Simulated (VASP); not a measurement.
Input of a VASP 6.6.1 run:

INCAR

```
PREC = Accurate
ENCUT = 600
EDIFF = 1E-7
ISMEAR = 0
SIGMA = 0.15
LREAL = F
LASPH = T
NELM = 120
ALGO = Normal
ISIF = 3
LWAVE = F
LCHARG = F
GGA = PE
IBRION = 2
NSW = 36
EDIFFG = -0.08
GGA_COMPAT = F
NELMIN = 4
```

The input KPOINTS:

```
regular mesh
0
Gamma
  3 3 2
```

The input POSCAR:

```
AlGa3N2
1.0
    3.8006599000      0.0000000000      0.0000000000
    0.0000000000      3.8006599000      0.0000000000
    0.0000000000      0.0000000000      6.4535603400
Al Ga N
1 3 2
Direct
    0.0000000000      0.0000000000      0.5000000000
    0.5000000000      0.5000000000      0.0000000000
    0.0000000000      0.0000000000      0.2361486700
    0.0000000000      0.0000000000      0.7638513300
    0.0000000000      0.5000000000      0.0000000000
    0.5000000000      0.0000000000      0.0000000000
```

Potentials or basis: VASP PAW PBE potentials, release 64 (Al, Ga_d, N).

The run is started by

```sh
$ cat potpaw_PBE.64/Al/POTCAR potpaw_PBE.64/Ga_d/POTCAR potpaw_PBE.64/N/POTCAR > POTCAR
$ mpirun -np 1 vasp_std > vasp.out
```

(1) Estimate the space group after relaxing (to 0.1 Å).

(2) What does it give for the relaxed volume?

(3) What does it give for the band gap on the k mesh?

(4) Estimate the relaxed cell.

Results:

(1) P4/mmm (No. 123).

(2) 19.15 Å³/atom.

(3) zero (bands 26 and 27 overlap by 0.08 eV).

(4) a = 3.926 Å, b = 3.926 Å, c = 7.455 Å, α = 90.00°, β = 90.00°, γ = 90.00°.

Caveat: the k points lie up to 0.53 Å⁻¹ apart in the final cell; the volume moved by over 15 % at a fixed basis, so the end points are rough; semilocal functionals underestimate gaps, and a narrow one can read as zero.

Time and hardware: the PBE cell relaxation behind this (6 atoms in its input) took 7.7 min (wall time) on one MPI rank of Intel Xeon 8481C. The host was shared with other jobs, which can slow a run.
